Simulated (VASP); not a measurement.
# BaTiO3 (Pm-3m) in VASP: single point with PBE

Aim: the single point of BaTiO3 with PBE.

All numbers are computed with VASP 6.6.1; they aren't measurements. Logs are shortened: lines on timing, memory, paths and dates and some standing lists are left out, and cuts for length are marked.

**1. The cell of the first run**

The structure is cubic, space group Pm-3m (No. 221). The conventional cell has a = 4.019 Å, b = 4.019 Å, c = 4.019 Å, α = 90.00°, β = 90.00°, γ = 90.00°. Within 3.7 Å of Ba (site symmetry m-3m) lie 12 O at 2.84 Å and 8 Ti at 3.48 Å. Ti (site symmetry m-3m) has 6 O at 2.01 Å within 2.7 Å. Within 2.7 Å of O (site symmetry 4/mmm) lie 2 Ti at 2.01 Å.

**2. Single point, PBE**

File INCAR:

```
SYSTEM = BaTiO3
  PREC = Accurate
  ENCUT = 600
  EDIFF = 1E-6
  ISMEAR = 0
  SIGMA = 0.02
  LREAL = .False.
  LASPH = .True.
  NELM = 120
  ALGO = Normal
  ISIF = 2
  LWAVE = .False.
  LCHARG = .True.
  GGA = PE
  LELF = .True.
  LVHAR = .True.
  NBANDS = 28
  GGA_COMPAT = .False.
```

File KPOINTS:

```
Automatic mesh
0
Gamma
  8 8 8
  0 0 0
```

File POSCAR:

```
BaTiO3
1.0
    4.0194532084      0.0000000000      0.0000000000
    0.0000000000      4.0194532084      0.0000000000
    0.0000000000      0.0000000000      4.0194532084
Ba Ti O
1 1 3
Direct
    0.0000000000      0.0000000000      0.0000000000
    0.5000000000      0.5000000000      0.5000000000
    0.5000000000      0.5000000000      0.0000000000
    0.0000000000      0.5000000000      0.5000000000
    0.5000000000      0.0000000000      0.5000000000
```

Potentials or basis: VASP PAW PBE potentials, release 64 (Ba_sv, Ti_sv, O).

Launch:

```console
$ cat potpaw_PBE.64/Ba_sv/POTCAR potpaw_PBE.64/Ti_sv/POTCAR potpaw_PBE.64/O/POTCAR > POTCAR
$ mpirun -np 1 vasp_std > vasp.out
```

OUTCAR:

```text
SYSTEM = BaTiO3
   PREC = Accurate
   ENCUT = 600
   EDIFF = 1E-6
   ISMEAR = 0
   LREAL = .False.
   LASPH = .True.
   NELM = 120
   ISIF = 2
   GGA = PE

 ion  position               nearest neighbor table
   1  0.000  0.000  0.000-   3 2.84   4 2.84   5 2.84   4 2.84   5 2.84   3 2.84   4 2.84   4 2.84
                             3 2.84   5 2.84   5 2.84   3 2.84   2 3.48   2 3.48   2 3.48   2 3.48
   2  0.500  0.500  0.500-   3 2.01   4 2.01   5 2.01   3 2.01   5 2.01   4 2.01   1 3.48   1 3.48
                             1 3.48   1 3.48   1 3.48   1 3.48   1 3.48   1 3.48
   3  0.500  0.500  0.000-   2 2.01   2 2.01   1 2.84   1 2.84   1 2.84   1 2.84
   4  0.000  0.500  0.500-   2 2.01   2 2.01   1 2.84   1 2.84   1 2.84   1 2.84
   5  0.500  0.000  0.500-   2 2.01   2 2.01   1 2.84   1 2.84   1 2.84   1 2.84

  LATTYP: Found a simple cubic cell.
 ALAT       =     4.0194532084

  Lattice vectors:

 A1 = (   4.0194532084,   0.0000000000,   0.0000000000)
 A2 = (   0.0000000000,   4.0194532084,   0.0000000000)
 A3 = (   0.0000000000,   0.0000000000,   4.0194532084)

Analysis of symmetry for initial positions (statically):
=====================================================================
 Subroutine PRICEL returns:
 Original cell was already a primitive cell.

 Routine SETGRP: Setting up the symmetry group for a
 simple cubic supercell.

 Subroutine GETGRP returns: Found 48 space group operations
 (whereof 48 operations were pure point group operations)
 out of a pool of 48 trial point group operations.

The static configuration has the point symmetry O_h .

Analysis of symmetry for dynamics (positions and initial velocities):
=====================================================================
 Subroutine PRICEL returns:
 Original cell was already a primitive cell.

 Routine SETGRP: Setting up the symmetry group for a
 simple cubic supercell.

 Subroutine GETGRP returns: Found 48 space group operations
 (whereof 48 operations were pure point group operations)
 out of a pool of 48 trial point group operations.

The dynamic configuration has the point symmetry O_h .

 Subroutine INISYM returns: Found 48 space group operations
 (whereof 48 operations are pure point group operations),
 and found     1 'primitive' translations

----------------------------------------------------------------------------------------

                                     Primitive cell

[... 96 lines left out ...]
   EDIFF  = 0.1E-05   stopping-criterion for ELM
   LREAL  =      F    real-space projection
   EDIFFG = 0.1E-04   stopping-criterion for IOM
   NSW    =      0    number of steps for IOM
   IBRION =     -1    ionic relax: 0-MD 1-quasi-New 2-CG
   NFREE  =      0    steps in history (QN), initial steepest desc. (CG)
   ISIF   =      2    stress and relaxation
   ISYM   =      2    0-nonsym 1-usesym 2-fastsym
   POTIM  = 0.5000    time-step for ionic-motion
   TEBEG  =    0.0;   TEEND  =   0.0 temperature during run
   PSTRESS=    0.0 pullay stress
   NELECT =      40.0000    total number of electrons
   NUPDOWN=      -1.0000    fix difference up-down
   EMIN   =  10.00;   EMAX   =-10.00  energy-range for DOS
   EFERMI =   0.00;   METHOD = LEGACY
   ISMEAR =     0;   SIGMA  =   0.02  broadening in eV -4-tet -1-fermi 0-gaus
   EFERMI_NEDOS =   21; number of points for ismear=-14 and -15
   IALGO  =     38    algorithm
   IMIX   =      4    mixing-type and parameters
     AMIX     =   0.40;   BMIX     =  1.00
     AMIX_MAG =   1.60;   BMIX_MAG =  1.00
  volume/ion in A,a.u.               =      12.99        87.65
  Fermi-wavevector in a.u.,A,eV,Ry     =   1.392925  2.632247 26.398583  1.940241
  Thomas-Fermi vector in A             =   2.516621
   LORBIT       =      0    0 simple, 1 ext, 2 COOP (PROOUT), +10 PAW based schemes
   GGA     = PE    functional components
   LHFCALC =     F    Hartree Fock is set to
   AEXX    =    0.0000 exact exchange contribution
   IVDW    =     0    specifies the selected vdW correction
   LEPSILON=     F    determine dielectric tensor
   LRPA    =     F    only Hartree local field effects (RPA)
 non-spin polarized calculation
 Gauss-broadening in eV      SIGMA  =   0.02
  energy-cutoff  :      600.00
  volume of cell :       64.94
 maximum number of plane-waves:      2216
   NGX = 17   NGY = 17   NGZ = 17

 number of electron      40.0000005 magnetization

 Free energy of the ion-electron system (eV)
  ---------------------------------------------------
  ext. energy  EPLUGINS =         0.00000000
  ---------------------------------------------------
  free energy    TOTEN  =       -39.98849550 eV

  energy without entropy =      -39.98849550  energy(sigma->0) =      -39.98849550

 E-fermi :   3.9795     XC(G=0): -11.1931

 val. band max:        3.7350273718   @ k =   0.5000   0.5000   0.5000
 cond. band min:       5.4552428959   @ k =   0.0000   0.0000   0.0000
 fundamental gap:      1.7202155241
 Fermi energy:         3.9794679034

 k-point     1 :       0.0000    0.0000    0.0000
  band No.  band energies     occupation
      1     -52.9558      2.00000
      2     -29.1603      2.00000
      3     -29.1603      2.00000
      4     -29.1603      2.00000
      5     -21.1069      2.00000
      6     -13.1290      2.00000
[... 733 lines left out ...]
     27      11.8656      0.00000
     28      12.6595      0.00000

 [... further k-points ...]

------------------------ aborting loop because EDIFF is reached ----------------------------------------

  FORCE on cell =-STRESS in cart. coord.  units (eV):
  Direction    XX          YY          ZZ          XY          YZ          ZX
  --------------------------------------------------------------------------------------
  -------------------------------------------------------------------------------------
  Total        0.6182957      0.6182957      0.6182957     -0.0000000     -0.0000000     -0.0000000
  in kB       15.2547785     15.2547785     15.2547785     -0.0000000     -0.0000000     -0.0000000
  external PRESSURE =      15.2547785 kB  Pullay stress =       0.0000000 kB

 VOLUME and BASIS-vectors are now :
 -----------------------------------------------------------------------------
  energy-cutoff  :      600.00
  volume of cell :       64.94
      direct lattice vectors                 reciprocal lattice vectors
     4.019453208  0.000000000  0.000000000     0.248790059  0.000000000  0.000000000
     0.000000000  4.019453208  0.000000000     0.000000000  0.248790059  0.000000000
     0.000000000  0.000000000  4.019453208     0.000000000  0.000000000  0.248790059

 POSITION                                       TOTAL-FORCE (eV/Angst)
 -----------------------------------------------------------------------------------
      0.00000      0.00000      0.00000         0.000000      0.000000      0.000000
      2.00973      2.00973      2.00973         0.000000      0.000000      0.000000
      2.00973      2.00973      0.00000         0.000000      0.000000      0.000000
      0.00000      2.00973      2.00973         0.000000      0.000000      0.000000
      2.00973      0.00000      2.00973         0.000000      0.000000      0.000000
 -----------------------------------------------------------------------------------
    total drift:                                0.000000     -0.000000     -0.000000

  FREE ENERGIE OF THE ION-ELECTRON SYSTEM (eV)
  ---------------------------------------------------
  free  energy   TOTEN  =       -39.9884955020 eV

  energy  without entropy=      -39.9884955020  energy(sigma->0) =      -39.98849550
```

stdout:

```text
POSCAR found type information on POSCAR BaTiO
 POSCAR found :  3 types and       5 ions
 scaLAPACK will be used
 LDA part: xc-table for (Slater+PW92), standard interpolation
 POSCAR, INCAR and KPOINTS ok, starting setup
 FFT: planning ... GRIDC
 FFT: planning ... GRID_SOFT
 FFT: planning ... GRID
 WAVECAR not read
 entering main loop
```

It took 76 s on 1 thread of Intel Xeon 8481C, shared host; peak memory 0.23 GiB.

Results:

| Item | Value |
| --- | --- |
| Free energy | -39.9885 eV |
| Pressure | 1.5 GPa |
| Band gap on the k mesh | 1.72 eV (least direct gap 1.88 eV) |

Caveat: spin-orbit coupling is left out, which moves the levels of the heavy elements. A k mesh can miss the band edges.
